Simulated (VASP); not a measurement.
# C in VASP: single point with PBEsol+D4

Aim: the single point of C with PBEsol+D4.

All numbers are computed with VASP 6.6.1; they aren't measurements. Logs are shortened: lines on timing, memory, paths and dates and some standing lists are left out, and cuts for length are marked.

## (1) The cell of the first run

The cell holds a slab with vacuum, 14 atoms: a = 6.354 Å, b = 6.354 Å, c = 21.080 Å, α = 90.00°, β = 90.00°, γ = 120.00°.

## (2) Single point, PBEsol+D4

INCAR

```
ALGO = Normal
DIPOL = 0.5 0.5 0.646
EDIFF = 1E-6
ENCUT = 520
GGA = PS
GGA_COMPAT = False
IDIPOL = 3
ISIF = 2
ISMEAR = 0
IVDW = 13
LASPH = True
LCHARG = True
LDIPOL = True
LELF = True
LREAL = False
LVACPOTAV = True
LVHAR = True
LWAVE = False
NBANDS = 41
NELM = 120
NELMDL = -8
PREC = Accurate
SIGMA = 0.04
```

KPOINTS

```
k-points
0
Gamma
  6 6 1
```

POSCAR

```
C
1.0
    0.0000000000      6.3539956638      0.0000000000
   -5.5027216604     -3.1769978319      0.0000000000
    0.0000000000      0.0000000000     21.0800000000
C
14
Direct
    0.3809520000      0.9047620000      0.6456231753
    0.2380797816      0.1904382997      0.6460787859
    0.5238187483      0.6190136835      0.6456233084
    0.8095273267      0.0475984580      0.6460792124
    0.6666580847      0.3333075429      0.6461673059
    0.9523671934      0.7618859125      0.6460788530
    0.0952035837      0.4761469347      0.6456224558
    0.3333248090      0.6666408763      0.6453112476
    0.1904621300      0.9523713838      0.6459558288
    0.4761947444      0.3809222000      0.6460315141
    0.7619179113      0.8095035595      0.6459561778
    0.6190434140      0.0952294943      0.6460317376
    0.9047360976      0.5237709142      0.6460309968
    0.0475942876      0.2380476961      0.6459555513
```

Potentials or basis: VASP PAW PBE potentials, release 64 (C).

Command:

```
> cat potpaw_PBE.64/C/POTCAR > POTCAR
> mpirun -np 1 vasp_std > vasp.out
```

OUTCAR:

```text
EDIFF = 1E-6
   ENCUT = 520
   GGA = PS
   ISIF = 2
   ISMEAR = 0
   IVDW = 13
   LASPH = True
   LREAL = False
   NELM = 120
   NELMDL = -8
   PREC = Accurate

 ion  position               nearest neighbor table
   1  0.381  0.905  0.646-  12 1.39   9 1.39   8 1.39
   2  0.238  0.190  0.646-   9 1.39  14 1.39  10 1.39
   3  0.524  0.619  0.646-  10 1.39  11 1.39   8 1.39
   4  0.810  0.048  0.646-  14 1.39  11 1.39  12 1.39
   5  0.667  0.333  0.646-  10 1.39  13 1.39  12 1.39
   6  0.952  0.762  0.646-  11 1.39   9 1.39  13 1.39
   7  0.095  0.476  0.646-  13 1.39  14 1.39   8 1.39
   8  0.333  0.667  0.645-   1 1.39   3 1.39   7 1.39
   9  0.190  0.952  0.646-   2 1.39   6 1.39   1 1.39
  10  0.476  0.381  0.646-   5 1.39   3 1.39   2 1.39
  11  0.762  0.810  0.646-   6 1.39   4 1.39   3 1.39
  12  0.619  0.095  0.646-   5 1.39   1 1.39   4 1.39
  13  0.905  0.524  0.646-   5 1.39   7 1.39   6 1.39
  14  0.048  0.238  0.646-   4 1.39   2 1.39   7 1.39

  LATTYP: Found a hexagonal cell.
 ALAT       =     6.3539956638
 C/A-ratio  =     3.3175974797

  Lattice vectors:

 A1 = (   0.0000000000,   6.3539956638,   0.0000000000)
 A2 = (  -5.5027216604,  -3.1769978319,   0.0000000000)
 A3 = (   0.0000000000,   0.0000000000,  21.0800000000)

Analysis of symmetry for initial positions (statically):
=====================================================================
 Subroutine PRICEL returns:
 Original cell was already a primitive cell.

 Routine SETGRP: Setting up the symmetry group for a
 hexagonal supercell.

 Subroutine GETGRP returns: Found  3 space group operations
 (whereof  1 operations were pure point group operations)
 out of a pool of 24 trial point group operations.

The static configuration has the point symmetry C_1 .
 The point group associated with its full space group is C_3 .

Analysis of symmetry for dynamics (positions and initial velocities):
=====================================================================
 Subroutine PRICEL returns:
 Original cell was already a primitive cell.

 Routine SETGRP: Setting up the symmetry group for a
 hexagonal supercell.

 Subroutine GETGRP returns: Found  3 space group operations
 (whereof  1 operations were pure point group operations)
 out of a pool of 24 trial point group operations.

The dynamic configuration has the point symmetry C_1 .
 The point group associated with its full space group is C_3 .

 Subroutine INISYM returns: Found  3 space group operations
 (whereof  1 operations are pure point group operations),
 and found     1 'primitive' translations

----------------------------------------------------------------------------------------

                                     Primitive cell

  volume of cell :     737.0468

  direct lattice vectors                    reciprocal lattice vectors
     0.000000000  6.353995664  0.000000000    -0.090864127  0.157381285  0.000000000
    -5.502721660 -3.176997832  0.000000000    -0.181728254  0.000000000  0.000000000
     0.000000000  0.000000000 21.080000000     0.000000000  0.000000000  0.047438330

  length of vectors
     6.353995664  6.353995664 21.080000000     0.181728254  0.181728254  0.047438330

  position of ions in fractional coordinates (direct lattice)
     0.380952000  0.904762000  0.645623175
     0.238079782  0.190438300  0.646078786
     0.523818748  0.619013684  0.645623308
     0.809527327  0.047598458  0.646079212
     0.666658085  0.333307543  0.646167306
     0.952367193  0.761885912  0.646078853
     0.095203584  0.476146935  0.645622456
     0.333324809  0.666640876  0.645311248
     0.190462130  0.952371384  0.645955829
     0.476194744  0.380922200  0.646031514
     0.761917911  0.809503560  0.645956178
     0.619043414  0.095229494  0.646031738
     0.904736098  0.523770914  0.646030997
     0.047594288  0.238047696  0.645955551

  ion indices of the primitive-cell ions
   primitive index   ion index
                 1           1
                 2           2
                 3           3
                 4           4
                 5           5
                 6           6
                 7           7
                 8           8
                 9           9
                10          10
                11          11
                12          12
                13          13
                14          14

----------------------------------------------------------------------------------------

 KPOINTS: k-points

Automatic generation of k-mesh.
 Grid dimensions read from file:
 generate k-points for:    6    6    1

 Generating k-lattice:

  Cartesian coordinates                     Fractional coordinates (reciprocal lattice)
    -0.015144021  0.026230214  0.000000000     0.166666667  0.000000000  0.000000000
    -0.030288042  0.000000000  0.000000000     0.000000000  0.166666667  0.000000000
     0.000000000  0.000000000  0.047438330     0.000000000  0.000000000  1.000000000

  Length of vectors
     0.030288042  0.030288042  0.047438330

  Shift w.r.t. Gamma in fractional coordinates (k-lattice)
     0.000000000  0.000000000  0.000000000

 Subroutine IBZKPT returns following result:
 ===========================================

 Found      8 irreducible k-points:

 Following reciprocal coordinates:
            Coordinates               Weight
  0.000000  0.000000  0.000000      1.000000
  0.166667  0.000000  0.000000      6.000000
  0.333333  0.000000  0.000000      6.000000
  0.500000  0.000000  0.000000      3.000000
  0.166667  0.166667  0.000000      6.000000
  0.333333  0.166667  0.000000      6.000000
 -0.333333  0.500000  0.000000      6.000000
  0.333333  0.333333  0.000000      2.000000
   k-points           NKPTS =      8   k-points in BZ     NKDIM =      8   number of bands    NBANDS=     41
   number of dos      NEDOS =    301   number of ions     NIONS =     14
   total plane-waves  NPLWV = 368640
   dimension x,y,z NGX =    48 NGY =   48 NGZ =  160
   dimension x,y,z NGXF=    96 NGYF=   96 NGZF=  320
   ions per type =              14
   NGX,Y,Z   is equivalent  to a cutoff of  12.56, 12.56, 12.62 a.u.
   NGXF,Y,Z  is equivalent  to a cutoff of  25.12, 25.12, 25.24 a.u.
 SYSTEM =  unknown system
   PREC   = accura    normal or accurate (medium, high low for compatibility)
   ISTART =      0    job   : 0-new  1-cont  2-samecut
   ICHARG =      2    charge: 1-file 2-atom 10-const
   ISPIN  =      1    spin polarized calculation?
   LNONCOLLINEAR =      F non collinear calculations
   LSORBIT =      F    spin-orbit coupling
   LASPH  =      T    aspherical Exc in radial PAW
   ENCUT  =  520.0 eV  38.22 Ry    6.18 a.u.  11.81 11.81 39.19*2*pi/ulx,y,z
   NELM   =    120;   NELMIN=  2; NELMDL= -8     # of ELM steps
   EDIFF  = 0.1E-05   stopping-criterion for ELM
   LREAL  =      F    real-space projection
   EDIFFG = 0.1E-04   stopping-criterion for IOM
   NSW    =      0    number of steps for IOM
   IBRION =     -1    ionic relax: 0-MD 1-quasi-New 2-CG
   NFREE  =      0    steps in history (QN), initial steepest desc. (CG)
   ISIF   =      2    stress and relaxation
   ISYM   =      2    0-nonsym 1-usesym 2-fastsym
   POTIM  = 0.5000    time-step for ionic-motion
   TEBEG  =    0.0;   TEEND  =   0.0 temperature during run
   PSTRESS=    0.0 pullay stress
   NELECT =      56.0000    total number of electrons
   NUPDOWN=      -1.0000    fix difference up-down
   EMIN   =  10.00;   EMAX   =-10.00  energy-range for DOS
   EFERMI =   0.00;   METHOD = LEGACY
   ISMEAR =     0;   SIGMA  =   0.04  broadening in eV -4-tet -1-fermi 0-gaus
   EFERMI_NEDOS =   21; number of points for ismear=-14 and -15
   IALGO  =     38    algorithm
   IMIX   =      4    mixing-type and parameters
     AMIX     =   0.40;   BMIX     =  1.00
     AMIX_MAG =   1.60;   BMIX_MAG =  1.00
  volume/ion in A,a.u.               =      52.65       355.27
  Fermi-wavevector in a.u.,A,eV,Ry     =   0.693382  1.310302  6.541388  0.480778
  Thomas-Fermi vector in A             =   1.775580
   LORBIT       =      0    0 simple, 1 ext, 2 COOP (PROOUT), +10 PAW based schemes
   GGA     = PS    functional components
   LHFCALC =     F    Hartree Fock is set to
   AEXX    =    0.0000 exact exchange contribution
   IVDW    =    13    specifies the selected vdW correction
   LEPSILON=     F    determine dielectric tensor
   LRPA    =     F    only Hartree local field effects (RPA)
 non-spin polarized calculation
 Gauss-broadening in eV      SIGMA  =   0.04
  energy-cutoff  :      520.00
  volume of cell :      737.05
 maximum number of plane-waves:     19902
   NGX = 23   NGY = 23   NGZ = 79

 dipolmoment           0.000000      0.000000      0.000020 electrons x Angstroem

 number of electron      56.0000001 magnetization

 dipolmoment           0.000000      0.000000     -0.000003 electrons x Angstroem

 Free energy of the ion-electron system (eV)
  ---------------------------------------------------
  ext. energy  EPLUGINS =         0.00000000
  ---------------------------------------------------
  free energy    TOTEN  =      -134.36639225 eV

  energy without entropy =     -134.36388474  energy(sigma->0) =     -134.36513850

 E-fermi :  -2.6273     XC(G=0):  -2.0701

 val. band max:       -2.6273196712   @ k =   0.3333   0.3333   0.0000
 cond. band min:      -2.6273154958   @ k =   0.3333   0.3333   0.0000
 fundamental gap:      0.0000041754
 Fermi energy:        -2.6273175835

 k-point     1 :       0.0000    0.0000    0.0000
  band No.  band energies     occupation
      1     -22.7546      2.00000
      2     -19.2902      2.00000
      3     -19.2893      2.00000
      4     -19.2893      2.00000
      5     -19.2880      2.00000
      6     -19.2879      2.00000
[... 32 lines left out ...]
     39       2.8117      0.00000
[... 300 lines left out ...]
     39       3.2631      0.00000
     40       3.2631      0.00000
 [bands above 40 left out]

------------------------ aborting loop because EDIFF is reached ----------------------------------------

  DFT-D4 for vdW energy calculation

  Edisp (eV):   -0.71751

  FORCE on cell =-STRESS in cart. coord.  units (eV):
  Direction    XX          YY          ZZ          XY          YZ          ZX
  --------------------------------------------------------------------------------------
  -------------------------------------------------------------------------------------
  Total      24.20022    24.20022    -0.08619    -0.00000     0.00000     0.00000
  in kB      52.60595    52.60595    -0.18736    -0.00000     0.00000     0.00000
  external pressure =       35.01 kB  Pullay stress =        0.00 kB

 VOLUME and BASIS-vectors are now :
 -----------------------------------------------------------------------------
  energy-cutoff  :      520.00
  volume of cell :      737.05
      direct lattice vectors                 reciprocal lattice vectors
     0.000000000  6.353995664  0.000000000    -0.090864127  0.157381285  0.000000000
    -5.502721660 -3.176997832  0.000000000    -0.181728254  0.000000000  0.000000000
     0.000000000  0.000000000 21.080000000     0.000000000  0.000000000  0.047438330

 POSITION                                       TOTAL-FORCE (eV/Angst)
 -----------------------------------------------------------------------------------
     -4.97865     -0.45386     13.60974         0.007659      0.001014      0.019012
     -1.04793      0.90774     13.61934        -0.008310     -0.000162     -0.019394
     -3.40626      1.36174     13.60974        -0.002951     -0.007139      0.019012
     -0.26192      4.99251     13.61935         0.004296     -0.007116     -0.019394
     -1.83410      3.17703     13.62121         0.000000      0.000000      0.001160
     -4.19245      3.63083     13.61934         0.004015      0.007278     -0.019394
     -2.62010     -0.90779     13.60972        -0.004707      0.006126      0.019012
     -3.66834      0.00003     13.60316        -0.000000      0.000000      0.038074
     -5.24063     -1.81549     13.61675         0.007293      0.005624      0.005419
     -2.09611      1.81555     13.61834         0.000601     -0.007598     -0.018116
     -4.45447      2.26943     13.61676         0.001224     -0.009128      0.005419
     -0.52402      3.63086     13.61835         0.006280      0.004320     -0.018116
     -2.88217      4.08467     13.61833        -0.006881      0.003279     -0.018116
     -1.30991     -0.45386     13.61674        -0.008518      0.003504      0.005419
 -----------------------------------------------------------------------------------
    total drift:                               -0.004488     -0.000736     -0.000348

  FREE ENERGIE OF THE ION-ELECTRON SYSTEM (eV)
  ---------------------------------------------------
  free  energy   TOTEN  =      -135.0839017023 eV

  energy  without entropy=     -135.0813941931  energy(sigma->0) =     -135.08264795

 vacuum level on the upper side and lower side of the slab         1.470         1.470
```

Run time: 11 min. Hardware: 1 thread of Oxide Virtual Turin-like, shared host; peak memory 0.75 GiB.

What came out:

- Free energy: -135.0839 eV
- Largest force: 0.038 eV/Å
- Band gap on the k mesh: zero (filled and empty bands touch)
- Dispersion energy per atom: -0.051 eV

Forces in eV/Å, atoms in the order of the input:
```
C    0.008  0.001  0.019
C   -0.008  0.000 -0.019
C   -0.003 -0.007  0.019
C    0.004 -0.007 -0.019
C    0.000  0.000  0.001
C    0.004  0.007 -0.019
C   -0.005  0.006  0.019
C    0.000  0.000  0.038
C    0.007  0.006  0.005
C    0.001 -0.008 -0.018
C    0.001 -0.009  0.005
C    0.006  0.004 -0.018
C   -0.007  0.003 -0.018
C   -0.009  0.004  0.005
```

Levels at points of the mesh, in eV from the Fermi level:
| k point | band 25 | band 26 | band 27 | band 28 | band 29 | band 30 | band 31 | band 32 |
| --- | --- | --- | --- | --- | --- | --- | --- | --- |
| (0.00, 0.00, 0.00) | -4.12 | -4.12 | -2.96 | -2.96 | 3.16 | 3.96 | 4.24 | 4.26 |
| (0.50, 0.00, 0.00) | -4.67 | -2.52 | -1.72 | -1.72 | 1.54 | 1.54 | 1.68 | 4.36 |

Caveat: the PAW data sets were made with another functional, which shifts forces and pressure a little.
